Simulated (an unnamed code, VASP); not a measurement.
Two plane-wave programs on Li3H8

```
CELL_PARAMETERS angstrom
4.98580 0.00000 0.00000
-2.49290 4.31783 0.00000
0.00000 0.00000 3.67456
ATOMIC_POSITIONS crystal
Li 0.50447 0.49553 0.63579
Li 0.50447 0.00895 0.63579
Li 0.99105 0.49553 0.63579
H 0.72917 0.68021 0.44205
H 0.31979 0.04896 0.44205
H 0.95104 0.27083 0.44205
H 0.31979 0.27083 0.44205
H 0.95104 0.68021 0.44205
H 0.72917 0.04896 0.44205
H 0.33333 0.66667 0.19119
H 0.33333 0.66667 0.52157
```

Alike in both runs: task relaxation of cell and atoms; functional PBE; k mesh 6 × 6 × 6; occupations gaussian, width 0.1 eV; no spin polarisation.

|  | VASP | unnamed code |
| --- | --- | --- |
| version | VASP 6.6.1 | unnamed code |
| potentials or method | VASP PAW PBE potentials, release 64 (Li_sv, H), cutoff 600 eV | scalar-relativistic, plane waves, PAW |
| valence electrons in the cell | 17 | 17 |

```csv
,VASP,unnamed code,unnamed code less VASP
"gap on the k mesh at the Fermi level, each at its own relaxed structure (eV)",none,none,-
relaxed volume (Å³/atom),11.37,14.64,+3.270
relaxed length of the cell vector where the two differ most in proportion (Å),4.700,5.451,+0.7516
```

A gap of «none» marks a metal or a gap that the smearing closes. One of these differences is far larger than is usual between the two programs; its cause wasn't traced.

Noted on VASP's run: the cutoff is under 1.25 times that of the potentials, so the pressure is a little rough; the volume moved by over 15 %.

Time and hardware:

|  | VASP | unnamed code |
| --- | --- | --- |
| wall time | not given | 59 s |
| run on | 1 core | 1 thread |
| processor | Intel Xeon 6975P-C (Granite Rapids) | Intel Xeon 6975P-C (Granite Rapids) |
| launch command | `mpirun -np 1 vasp_std > vasp.out` | `dft run input.yaml --threads 1 --pin off --max-ram 2560MiB --backend cpu --events-out ev --progress --plain --runs-dir out` |

Each time is that of a single run on a shared host, so it is rough. The unnamed code's time covers its whole relaxation, of 19 steps. The unnamed code was a development build. These times show the scale of the cost.
